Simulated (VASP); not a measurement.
**Ga2AsN: single point with PBEsol**

Crystal: Ga2AsN.

```
N As Ga
1.0
     3.58303    0.00000    0.00000
    -1.79151    3.10299    0.00000
     0.00000    0.00000    6.00454
N As Ga
1 1 2
Direct
  0.66667 0.33333 0.99843
  0.33333 0.66667 0.49332
  0.66667 0.33333 0.67361
  0.33333 0.66667 0.08464
```

```yaml
Program: VASP 6.6.1
Task: single point
Functional: PBEsol
Potentials_or_basis: VASP PAW PBE potentials, release 64 (N, As, Ga_d)
Cutoff: 600 eV
k_mesh: 6 × 6 × 4
Occupations: fermi-dirac, width 0.02 eV
Spin: no spin polarisation
Dipole_correction: no
Further_INCAR_settings: ALGO = Normal; EDIFF = 1e-06; NBANDS = 26
```

```json
{"Pressure": "-0.2 GPa", "Largest force": "0.209 eV/Å", "Band gap on the k mesh": "zero (bands 18 and 19 overlap by 0.57 eV)"}
```

Forces in eV/Å, atoms in the order of the input:
```
N    0.000  0.000  0.059
As   0.000  0.000 -0.115
Ga   0.000  0.000  0.209
Ga   0.000  0.000 -0.153
```

Stress tensor (GPa, compression positive):
```
-0.43  0.00  0.00
 0.00 -0.43  0.00
 0.00  0.00  0.37
```

Levels at points of the mesh, in eV from the Fermi level:
```
           k point  band 16  band 17  band 18  band 19  band 20  band 21
(0.00, 0.00, 0.00)    -1.71    -1.47     0.53     0.53     3.29     5.02
(0.50, 0.00, 0.00)    -3.94    -3.37    -1.21     1.18     2.53     3.18
(0.00, 0.00, 0.50)    -2.76     0.27     0.40     0.40     3.39     4.07
(0.50, 0.00, 0.50)    -3.57    -2.59    -1.57     0.86     1.87     3.02
```

Run time: 85 s on 1 thread of Intel Xeon 8481C, on a shared host, peak memory 0.22 GiB.

Caveat: semilocal functionals underestimate gaps, and a narrow one can read as zero; the PAW data sets were made with another functional, which shifts forces and pressure a little.
